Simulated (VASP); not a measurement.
A run of VASP 6.6.1:

The input INCAR:

```
SYSTEM = Ru
ALGO = Normal
EDIFF = 1E-8
ENCUT = 520
GGA = PE
ISIF = 2
ISMEAR = -1
LASPH = .TRUE.
LCHARG = .FALSE.
LEFG = .TRUE.
LREAL = .FALSE.
LWAVE = .FALSE.
NBANDS = 13
NELM = 100
PREC = Accurate
SIGMA = 0.05
```

File KPOINTS:

```
k-points
0
G
  16 16 16
  0 0 0
```

File POSCAR:

```
Ru
1.0
    0.0000000000      1.9054056433      1.9054056433
    1.9054056433      0.0000000000      1.9054056433
    1.9054056433      1.9054056433      0.0000000000
Ru
1
Direct
    0.0000000000      0.0000000000      0.0000000000
```

Potentials or basis: VASP PAW PBE potentials, release 64 (Ru_pv).

Launch:

```sh
$ cat potpaw_PBE.64/Ru_pv/POTCAR > POTCAR
$ mpirun -np 1 vasp_std > vasp.out
```

Hardware: 1 thread of Intel(R) Xeon(R) Platinum 8488C (Sapphire Rapids), with other jobs on the host.

Task: Estimate the wall time of this run.

Result: Wall time 14 s on 1 thread of Intel(R) Xeon(R) Platinum 8488C (Sapphire Rapids), on a shared host, peak memory 0.14 GiB. Counts: scf iterations 13, k points 145.
